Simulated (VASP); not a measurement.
Here is a VASP 6.6.1 calculation.

Contents of POSCAR:

```
HgTe
1.0
    3.7903382814      0.0000000000      0.0000000000
    0.0000000000      3.7903382814      0.0000000000
    0.0000000000      0.0000000000      3.7903382814
Hg Te
1 1
Direct
    0.0000000000      0.0000000000      0.0000000000
    0.5000000000      0.5000000000      0.5000000000
```

The input INCAR.step1:

```
SYSTEM = HgTe
  PREC = Accurate
  ENCUT = 400
  EDIFF = 1E-5
  ISMEAR = -1
  SIGMA = 0.02
  LREAL = .FALSE.
  LASPH = .TRUE.
  NELM = 120
  ALGO = Normal
  ISIF = 2
  LWAVE = .TRUE.
  NBANDS = 16
  GGA = PE
  GGA_COMPAT = .FALSE.
```

INCAR.step2

```
SYSTEM = HgTe
  PREC = Accurate
  ENCUT = 400
  EDIFF = 1E-6
  ISMEAR = -1
  SIGMA = 0.02
  LREAL = .FALSE.
  LASPH = .TRUE.
  NELM = 120
  ALGO = Normal
  ISIF = 2
  LWAVE = .FALSE.
  LCHARG = .TRUE.
  GGA = PE
  LHFCALC = .TRUE.
  AEXX = 0.1
  HFSCREEN = 0.1
  PRECFOCK = Normal
  LELF = .TRUE.
  LVHAR = .TRUE.
  NBANDS = 16
  ISTART = 1
  GGA_COMPAT = .FALSE.
```

KPOINTS

```
Automatic mesh
0
G
  4 4 4
  0 0 0
```

Potentials or basis: VASP PAW PBE potentials, release 64 (Hg, Te).

The run is started by

```console
$ cat potpaw_PBE.64/Hg/POTCAR potpaw_PBE.64/Te/POTCAR > POTCAR
$ cp INCAR.step1 INCAR
$ mpirun -np 1 vasp_std > vasp.out
$ cp INCAR.step2 INCAR
$ mpirun -np 1 vasp_std > vasp.out
```

(1) What does it give for the band gap on the k mesh?

(2) Estimate the pressure.

Answers

(1) zero (bands 9 and 10 overlap by 1.72 eV).

(2) -0.2 GPa.

Caveat: the k points lie up to 0.41 Å⁻¹ apart, too coarse for converged energies and pressures of a metal; the structure was generated, so it needn't be the stable form of HgTe; the PAW data sets were made with another functional, which shifts forces and pressure a little; spin-orbit coupling is left out, which moves the levels of the heavy elements.

Time and hardware: the VASP run behind this (2 atoms in its input) needed 8.8 min (wall time) on one MPI rank of Intel Xeon 8481C. The host was shared with other jobs, which can slow a run.
